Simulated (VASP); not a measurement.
A run of VASP 6.6.1:

File INCAR:

```
PREC = Accurate
ENCUT = 600
EDIFF = 1E-6
ISMEAR = 1
SIGMA = 0.05
LREAL = False
LASPH = True
NELM = 120
ALGO = Normal
ISIF = 2
LWAVE = False
LCHARG = False
GGA = PS
NBANDS = 86
GGA_COMPAT = False
```

Contents of KPOINTS:

```
Automatic mesh
0
Gamma
  2 2 2
  0.5 0.5 0.5
```

Contents of POSCAR:

```
ZnGaNO
1.0
    6.4126700000      0.0000000000      0.0000000000
    0.0000000000      5.5535350000      0.0000000000
    0.0000000000      0.0000000000      5.2000690000
Zn Ga N O
4 4 4 4
Direct
    0.2427350000      0.1652150000      0.4941450000
    0.4975570000      0.6637550000      0.4970330000
    0.0039110000      0.3221840000      0.0006850000
    0.2492440000      0.8409530000      0.0011050000
    0.9940870000      0.6704340000      0.5026200000
    0.7392590000      0.1585190000      0.4987770000
    0.4885860000      0.3242500000      0.9944530000
    0.7439170000      0.8310140000      0.0040420000
    0.0018250000      0.3218140000      0.3644660000
    0.7565550000      0.8327100000      0.3658630000
    0.9980850000      0.6596960000      0.8880360000
    0.7564000000      0.1733370000      0.8660900000
    0.4917770000      0.3401880000      0.3827160000
    0.2518820000      0.8421830000      0.3847660000
    0.2480460000      0.1576560000      0.8791990000
    0.4959860000      0.6673660000      0.8804810000
```

Potentials or basis: VASP PAW PBE potentials, release 64 (Zn, Ga_d, N, O).

The run is started by

```bash
$ cat potpaw_PBE.64/Zn/POTCAR potpaw_PBE.64/Ga_d/POTCAR potpaw_PBE.64/N/POTCAR potpaw_PBE.64/O/POTCAR > POTCAR
$ mpirun -np 1 vasp_std > vasp.out
```

Hardware: 1 thread of Intel Xeon 8259CL, on a shared host.

Question: How long does it take, and how much memory?

Answer: Wall time 4.5 min on 1 thread of Intel Xeon 8259CL (shared host), peak memory 0.35 GiB. Counts: scf iterations 18, k points 4.
